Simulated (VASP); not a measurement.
# CuP6 (Pm-3m) in VASP: single point with PBE

Aim: the single point of CuP6 with PBE.

Program: VASP 6.6.1. These are calculated values, not measurements. Logs are shortened: lines on timing, memory, paths and dates and some standing lists are left out, and cuts for length are marked.

## Step 1: The cell of the first run

It takes space group Pm-3m (No. 221, cubic). Conventional cell: a = 5.788 Å, b = 5.788 Å, c = 5.788 Å, α = 90.00°, β = 90.00°, γ = 90.00°. Within 5.5 Å of Cu (site symmetry m-3m) lie 24 P at 4.22 Å. Within 2.7 Å of P (site symmetry 4mm) lie 5 P at 2.02 to 2.66 Å.

## Step 2: Single point, PBE

INCAR reads:

```
SYSTEM = CuP6
ALGO = Normal
EDIFF = 1E-6
ENCUT = 600
GGA = PE
GGA_COMPAT = .FALSE.
ISIF = 2
ISMEAR = 0
LASPH = .TRUE.
LCHARG = .TRUE.
LELF = .TRUE.
LREAL = .FALSE.
LVHAR = .TRUE.
LWAVE = .FALSE.
NBANDS = 30
NELM = 120
PREC = Accurate
SIGMA = 0.2
```

KPOINTS reads:

```
k-points
0
G
  4 4 4
  0 0 0
```

POSCAR reads:

```
CuP6
1.0
    5.7883702135      0.0000000000      0.0000000000
    0.0000000000      5.7883702135      0.0000000000
    0.0000000000      0.0000000000      5.7883702135
Cu P
1 6
Direct
    0.0000000000      0.0000000000      0.0000000000
    0.1745806023      0.5000000000      0.5000000000
    0.5000000000      0.1745806023      0.5000000000
    0.8254193977      0.5000000000      0.5000000000
    0.5000000000      0.8254193977      0.5000000000
    0.5000000000      0.5000000000      0.1745806023
    0.5000000000      0.5000000000      0.8254193977
```

Potentials or basis: VASP PAW PBE potentials, release 64 (Cu, P).

Command:

```
$ cat potpaw_PBE.64/Cu/POTCAR potpaw_PBE.64/P/POTCAR > POTCAR
$ mpirun -np 1 vasp_std > vasp.out
```

OUTCAR:

```text
SYSTEM = CuP6
   EDIFF = 1E-6
   ENCUT = 600
   GGA = PE
   ISIF = 2
   ISMEAR = 0
   LASPH = .TRUE.
   LREAL = .FALSE.
   NELM = 120
   PREC = Accurate

 ion  position               nearest neighbor table
   1  0.000  0.000  0.000-
   2  0.175  0.500  0.500-   4 2.02   3 2.66   5 2.66   6 2.66   7 2.66
   3  0.500  0.175  0.500-   5 2.02   4 2.66   2 2.66   6 2.66   7 2.66
   4  0.825  0.500  0.500-   2 2.02   3 2.66   5 2.66   6 2.66   7 2.66
   5  0.500  0.825  0.500-   3 2.02   2 2.66   4 2.66   6 2.66   7 2.66
   6  0.500  0.500  0.175-   7 2.02   3 2.66   4 2.66   5 2.66   2 2.66
   7  0.500  0.500  0.825-   6 2.02   3 2.66   4 2.66   5 2.66   2 2.66

  LATTYP: Found a simple cubic cell.
 ALAT       =     5.7883702135

  Lattice vectors:

 A1 = (   5.7883702135,   0.0000000000,   0.0000000000)
 A2 = (   0.0000000000,   5.7883702135,   0.0000000000)
 A3 = (   0.0000000000,   0.0000000000,   5.7883702135)

Analysis of symmetry for initial positions (statically):
=====================================================================
 Subroutine PRICEL returns:
 Original cell was already a primitive cell.

 Routine SETGRP: Setting up the symmetry group for a
 simple cubic supercell.

 Subroutine GETGRP returns: Found 48 space group operations
 (whereof 48 operations were pure point group operations)
 out of a pool of 48 trial point group operations.

The static configuration has the point symmetry O_h .

Analysis of symmetry for dynamics (positions and initial velocities):
=====================================================================
 Subroutine PRICEL returns:
 Original cell was already a primitive cell.

 Routine SETGRP: Setting up the symmetry group for a
 simple cubic supercell.

 Subroutine GETGRP returns: Found 48 space group operations
 (whereof 48 operations were pure point group operations)
 out of a pool of 48 trial point group operations.

The dynamic configuration has the point symmetry O_h .

 Subroutine INISYM returns: Found 48 space group operations
 (whereof 48 operations are pure point group operations),
 and found     1 'primitive' translations

----------------------------------------------------------------------------------------

                                     Primitive cell

  volume of cell :     193.9407

  direct lattice vectors                    reciprocal lattice vectors
     5.788370214  0.000000000  0.000000000     0.172760201  0.000000000  0.000000000
     0.000000000  5.788370214  0.000000000     0.000000000  0.172760201  0.000000000
     0.000000000  0.000000000  5.788370214     0.000000000  0.000000000  0.172760201

  length of vectors
     5.788370214  5.788370214  5.788370214     0.172760201  0.172760201  0.172760201

  position of ions in fractional coordinates (direct lattice)
     0.000000000  0.000000000  0.000000000
     0.174580602  0.500000000  0.500000000
     0.500000000  0.174580602  0.500000000
     0.825419398  0.500000000  0.500000000
     0.500000000  0.825419398  0.500000000
     0.500000000  0.500000000  0.174580602
     0.500000000  0.500000000  0.825419398

  ion indices of the primitive-cell ions
   primitive index   ion index
                 1           1
                 2           2
                 3           3
                 4           4
                 5           5
                 6           6
                 7           7

----------------------------------------------------------------------------------------

 KPOINTS: k-points

Automatic generation of k-mesh.
 Grid dimensions read from file:
 generate k-points for:    4    4    4

 Generating k-lattice:

  Cartesian coordinates                     Fractional coordinates (reciprocal lattice)
     0.043190050  0.000000000  0.000000000     0.250000000  0.000000000  0.000000000
     0.000000000  0.043190050  0.000000000     0.000000000  0.250000000  0.000000000
     0.000000000  0.000000000  0.043190050     0.000000000  0.000000000  0.250000000

  Length of vectors
     0.043190050  0.043190050  0.043190050

  Shift w.r.t. Gamma in fractional coordinates (k-lattice)
     0.000000000  0.000000000  0.000000000

 Subroutine IBZKPT returns following result:
 ===========================================

 Found     10 irreducible k-points:

 Following reciprocal coordinates:
            Coordinates               Weight
  0.000000  0.000000  0.000000      1.000000
  0.250000  0.000000  0.000000      6.000000
  0.500000  0.000000  0.000000      3.000000
  0.250000  0.250000  0.000000     12.000000
  0.500000  0.250000  0.000000     12.000000
  0.500000  0.500000  0.000000      3.000000
  0.250000  0.250000  0.250000      8.000000
  0.500000  0.250000  0.250000     12.000000
  0.500000  0.500000  0.250000      6.000000
  0.500000  0.500000  0.500000      1.000000
   k-points           NKPTS =     10   k-points in BZ     NKDIM =     10   number of bands    NBANDS=     30
   number of dos      NEDOS =    301   number of ions     NIONS =      7
   total plane-waves  NPLWV = 110592
   dimension x,y,z NGX =    48 NGY =   48 NGZ =   48
   dimension x,y,z NGXF=    96 NGYF=   96 NGZF=   96
   ions per type =               1   6
   NGX,Y,Z   is equivalent  to a cutoff of  13.79, 13.79, 13.79 a.u.
   NGXF,Y,Z  is equivalent  to a cutoff of  27.57, 27.57, 27.57 a.u.
 SYSTEM =  CuP6
   PREC   = accura    normal or accurate (medium, high low for compatibility)
   ISTART =      0    job   : 0-new  1-cont  2-samecut
   ICHARG =      2    charge: 1-file 2-atom 10-const
   ISPIN  =      1    spin polarized calculation?
   LNONCOLLINEAR =      F non collinear calculations
   LSORBIT =      F    spin-orbit coupling
   LASPH  =      T    aspherical Exc in radial PAW
   ENCUT  =  600.0 eV  44.10 Ry    6.64 a.u.  11.56 11.56 11.56*2*pi/ulx,y,z
   NELM   =    120;   NELMIN=  2; NELMDL= -5     # of ELM steps
   EDIFF  = 0.1E-05   stopping-criterion for ELM
   LREAL  =      F    real-space projection
   EDIFFG = 0.1E-04   stopping-criterion for IOM
   NSW    =      0    number of steps for IOM
   IBRION =     -1    ionic relax: 0-MD 1-quasi-New 2-CG
   NFREE  =      0    steps in history (QN), initial steepest desc. (CG)
   ISIF   =      2    stress and relaxation
   ISYM   =      2    0-nonsym 1-usesym 2-fastsym
   POTIM  = 0.5000    time-step for ionic-motion
   TEBEG  =    0.0;   TEEND  =   0.0 temperature during run
   PSTRESS=    0.0 pullay stress
   NELECT =      41.0000    total number of electrons
   NUPDOWN=      -1.0000    fix difference up-down
   EMIN   =  10.00;   EMAX   =-10.00  energy-range for DOS
   EFERMI =   0.00;   METHOD = LEGACY
   ISMEAR =     0;   SIGMA  =   0.20  broadening in eV -4-tet -1-fermi 0-gaus
   EFERMI_NEDOS =   21; number of points for ismear=-14 and -15
   IALGO  =     38    algorithm
   IMIX   =      4    mixing-type and parameters
     AMIX     =   0.40;   BMIX     =  1.00
     AMIX_MAG =   1.60;   BMIX_MAG =  1.00
  volume/ion in A,a.u.               =      27.71       186.97
  Fermi-wavevector in a.u.,A,eV,Ry     =   0.975244  1.842943 12.940505  0.951100
  Thomas-Fermi vector in A             =   2.105768
   LORBIT       =      0    0 simple, 1 ext, 2 COOP (PROOUT), +10 PAW based schemes
   GGA     = PE    functional components
   LHFCALC =     F    Hartree Fock is set to
   AEXX    =    0.0000 exact exchange contribution
   IVDW    =     0    specifies the selected vdW correction
   LEPSILON=     F    determine dielectric tensor
   LRPA    =     F    only Hartree local field effects (RPA)
 non-spin polarized calculation
 Gauss-broadening in eV      SIGMA  =   0.20
  energy-cutoff  :      600.00
  volume of cell :      193.94
 maximum number of plane-waves:      6500
 NGX is ok and might be reduce to    48

 number of electron      40.9999995 magnetization

 Free energy of the ion-electron system (eV)
  ---------------------------------------------------
  ext. energy  EPLUGINS =         0.00000000
  ---------------------------------------------------
  free energy    TOTEN  =       -27.88845230 eV

  energy without entropy =      -27.74097960  energy(sigma->0) =      -27.81471595

 E-fermi :   2.2368     XC(G=0):  -8.0027

 val. band max:        2.2278309854   @ k =   0.5000   0.5000   0.0000
 cond. band min:       2.2447254080   @ k =   0.2500   0.2500   0.0000
 fundamental gap:      0.0168944226
 Fermi energy:         2.2368390597

 k-point     1 :       0.0000    0.0000    0.0000
  band No.  band energies     occupation
      1     -11.7725      2.00000
      2      -9.1583      2.00000
      3      -9.1583      2.00000
      4      -6.4624      2.00000
      5      -6.4624      2.00000
      6      -6.4624      2.00000
[... 22 lines left out ...]
     29       7.6871      0.00000
     30       7.6871      0.00000

 k-point     2 :       0.2500    0.0000    0.0000
  band No.  band energies     occupation
      1     -11.6293      2.00000
      2      -9.5750      2.00000
      3      -9.1556      2.00000
      4      -6.5497      2.00000
      5      -6.4312      2.00000
      6      -6.4312      2.00000
[... 22 lines left out ...]
     29       7.1776      0.00000
     30       7.8342      0.00000

 k-point     3 :       0.5000    0.0000    0.0000
  band No.  band energies     occupation
      1     -11.4341      2.00000
      2      -9.9962      2.00000
      3      -9.1529      2.00000
      4      -6.5829      2.00000
      5      -6.3988      2.00000
      6      -6.3988      2.00000
[... 220 lines left out ...]
     29       6.2420      0.00000
     30       7.1738      0.00000

 k-point    10 :       0.5000    0.5000    0.5000
  band No.  band energies     occupation
      1     -10.0260      2.00000
      2      -9.9673      2.00000
      3      -9.9673      2.00000
      4      -9.9673      2.00000
      5      -2.7645      2.00000
      6      -2.7645      2.00000
[... 22 lines left out ...]
     29       6.7099      0.00000
     30       6.7099      0.00000

------------------------ aborting loop because EDIFF is reached ----------------------------------------

  FORCE on cell =-STRESS in cart. coord.  units (eV):
  Direction    XX          YY          ZZ          XY          YZ          ZX
  --------------------------------------------------------------------------------------
  -------------------------------------------------------------------------------------
  Total        0.2350924      0.2350924      0.2350924      0.0000000     -0.0000000     -0.0000000
  in kB        1.9421391      1.9421391      1.9421391      0.0000000     -0.0000000     -0.0000000
  external PRESSURE =       1.9421391 kB  Pullay stress =       0.0000000 kB

 VOLUME and BASIS-vectors are now :
 -----------------------------------------------------------------------------
  energy-cutoff  :      600.00
  volume of cell :      193.94
      direct lattice vectors                 reciprocal lattice vectors
     5.788370214  0.000000000  0.000000000     0.172760201  0.000000000  0.000000000
     0.000000000  5.788370214  0.000000000     0.000000000  0.172760201  0.000000000
     0.000000000  0.000000000  5.788370214     0.000000000  0.000000000  0.172760201

 POSITION                                       TOTAL-FORCE (eV/Angst)
 -----------------------------------------------------------------------------------
      0.00000      0.00000      0.00000        -0.000000      0.000000      0.000000
      1.01054      2.89419      2.89419         0.131385     -0.000000      0.000000
      2.89419      1.01054      2.89419        -0.000000      0.131385     -0.000000
      4.77783      2.89419      2.89419        -0.131385      0.000000     -0.000000
      2.89419      4.77783      2.89419         0.000000     -0.131385      0.000000
      2.89419      2.89419      1.01054         0.000000      0.000000      0.131385
      2.89419      2.89419      4.77783        -0.000000     -0.000000     -0.131385
 -----------------------------------------------------------------------------------
    total drift:                                0.000000     -0.000000     -0.000000

  FREE ENERGIE OF THE ION-ELECTRON SYSTEM (eV)
  ---------------------------------------------------
  free  energy   TOTEN  =       -27.8884522956 eV

  energy  without entropy=      -27.7409796004  energy(sigma->0) =      -27.81471595
```

Wall time 3.8 min (1 thread of Intel Xeon (Emerald Rapids), shared host); peak memory 0.34 GiB.

What came out:

| Item | Value |
| --- | --- |
| Free energy | -27.8885 eV |
| Pressure | 0.2 GPa |
| Largest force | 0.131 eV/Å |
| Band gap on the k mesh | zero (an odd number of electrons rules out a gap without spin polarisation) |

Forces on the atoms (eV/Å):
```
Cu   0.000  0.000  0.000
P    0.131  0.000  0.000
P    0.000  0.131  0.000
P   -0.131  0.000  0.000
P    0.000 -0.131  0.000
P    0.000  0.000  0.131
P    0.000  0.000 -0.131
```

Caveat: an odd number of electrons without spin polarisation forces a metal; a magnetic or distorted state may lie lower.
